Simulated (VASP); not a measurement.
Here is a VASP 6.6.1 calculation.

File INCAR:

```
PREC     = Accurate       # precision mode
ENCUT    = 520            # plane-wave cutoff, eV
EDIFF    = 1E-6           # SCF threshold, eV
ISMEAR   = 0              # smearing method
SIGMA    = 0.05           # smearing width, eV
LREAL    = Auto         
LASPH    = True           # aspherical terms in the spheres
NELM     = 100            # most SCF steps
ALGO     = Normal         # electronic algorithm
ISIF     = 2              # what is computed and relaxed
LWAVE    = False          # write WAVECAR
LCHARG   = True           # write CHGCAR
GGA      = CA             # functional
LELF     = True           # ELF
LVHAR    = True         
NBANDS   = 48             # bands
```

KPOINTS

```
Automatic mesh
0
Gamma
  2 2 2
```

POSCAR

```
Si
1.0
    0.0000000000      5.4300000000      5.4300000000
    5.4300000000      0.0000000000      5.4300000000
    5.4300000000      5.4300000000      0.0000000000
Si
17
Direct
    0.0014060330     -0.0040510134      0.0014522562
    0.1279953604      0.1227330463      0.1280671762
   -0.0010937553      0.0009526752      0.5002489514
    0.1280867633      0.1225596072      0.6215395973
    0.0018065048      0.5028005389      0.0019443195
    0.1245432394      0.6265772223      0.1246659805
    0.0019414027      0.5026012867      0.4939268927
    0.1282878539      0.6287368763      0.6217365242
    0.5001703885      0.0010009001     -0.0010518434
    0.6214786233      0.1226144459      0.1281260628
    0.5001858809      0.0008275102      0.5002535938
    0.6249932956      0.1251573571      0.6250372841
    0.4937983951      0.5026639604      0.0020425681
    0.6215725474      0.6288058003      0.1284323020
    0.5004261497      0.4990293676      0.5005567609
    0.6217436429      0.6285698373      0.6218578784
    0.8745139743      0.3767795814      0.8746674952
```

Potentials or basis: VASP PAW LDA potentials, release 64 (Si).

Run with:

```bash
$ cat potpaw_LDA.64/Si/POTCAR > POTCAR
$ mpirun -np 1 vasp_std > vasp.out
```

(1) Predict the pressure.

(2) Estimate the largest force.

Results:

(1) 1.8 GPa.

(2) 0.039 eV/Å.

Caveat: the k points lie up to 0.50 Å⁻¹ apart.

Timing: the LDA single point behind this (17 atoms in its input) took 2 min of wall time on one MPI rank of Intel Xeon 6975P-C (Granite Rapids). The host was shared with other jobs, which can slow a run.
